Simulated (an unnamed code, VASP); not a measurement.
**SrTiO3: VASP beside the unnamed code**

The input POSCAR:

```
SrTiO3
1.0
    3.9068515106      0.0000000000      0.0000000000
    0.0000000000      3.9068515106      0.0000000000
    0.0000000000      0.0000000000      3.8091802228
Sr Ti O
1 1 3
Direct
    0.0000000000      0.0000000000      0.0000000000
    0.5000000000      0.5000000000      0.5000000000
    0.5000000000      0.5000000000      0.0000000000
    0.5000000000      0.0000000000      0.5000000000
    0.0000000000      0.5000000000      0.5000000000
```

INCAR.step1

```
SYSTEM = SrTiO3
ALGO = Normal
EDIFF = 1E-5
ENCUT = 520
GGA = PE
ISIF = 2
ISMEAR = 0
KPAR = 4
LASPH = .TRUE.
LCHARG = .FALSE.
LREAL = .FALSE.
LWAVE = .TRUE.
NBANDS = 28
NELM = 60
PREC = Accurate
SIGMA = 0.01
```

The input INCAR.step2:

```
SYSTEM = SrTiO3
ALGO = Normal
EDIFF = 1E-6
ENCUT = 520
GGA = PE
HFSCREEN = 0.2079
ISIF = 2
ISMEAR = 0
ISTART = 1
KPAR = 4
LASPH = .TRUE.
LCHARG = .FALSE.
LHFCALC = .TRUE.
LREAL = .FALSE.
LWAVE = .FALSE.
NBANDS = 28
NELM = 60
PREC = Accurate
PRECFOCK = Fast
SIGMA = 0.01
```

Contents of KPOINTS:

```
k-points
0
G
  4 4 4
  0 0 0
```

Input for the unnamed code:

```yaml
crystal:
  lattice:
    - [3.9068515106, 0.0, 0.0]
    - [0.0, 3.9068515106, 0.0]
    - [0.0, 0.0, 3.8091802228]
  atoms:
    - { symbol: Sr, position: [0.0, 0.0, 0.0] }
    - { symbol: Ti, position: [0.5, 0.5, 0.5] }
    - { symbol: O, position: [0.5, 0.5, 0.0] }
    - { symbol: O, position: [0.5, 0.0, 0.5] }
    - { symbol: O, position: [0.0, 0.5, 0.5] }
kpoints:
  mp_grid: { grid: [4, 4, 4] }
  band_path:
    path: [[0.0, 0.0, 0.0], [0.0, 0.5, 0.0], [0.5, 0.5, 0.0], [0.5, 0.5, 0.5]]
    npoints: 1
hamiltonian:
  xc: hse06
scf:
  occupations: { method: fixed }
  n_extra_bands: 5
output:
  forces: true
  stress: true
  eigenvalues: true
```

Change from the starting cell: uniaxial_z strain -2.5%.

Alike in both runs: task single point; functional HSE06; k mesh 4 × 4 × 4; no spin polarisation.

|  | VASP | unnamed code |
| --- | --- | --- |
| version | VASP 6.6.1 | unnamed code |
| potentials or method | VASP PAW PBE potentials, release 64 (Sr_sv, Ti_sv, O) | plane waves, PAW |
| plane-wave cutoff (eV) | 520 | 420 |
| occupations | gaussian, width 0.01 eV | fixed |
| valence electrons in the cell | 40 | 40 |

|  | VASP | unnamed code | unnamed code less VASP |
| --- | --- | --- | --- |
| gap on the k mesh at the Fermi level (eV) | 3.31 | 3.35 | +0.040 |
| pressure (GPa) | 4.1 | 3.4 | -0.67 |
| traceless stress, the component that is largest in VASP (GPa) | 4.68 | 4.62 | -0.055 |

The unnamed code's warnings: stress exchange threshold loose, stress scf threshold loose.
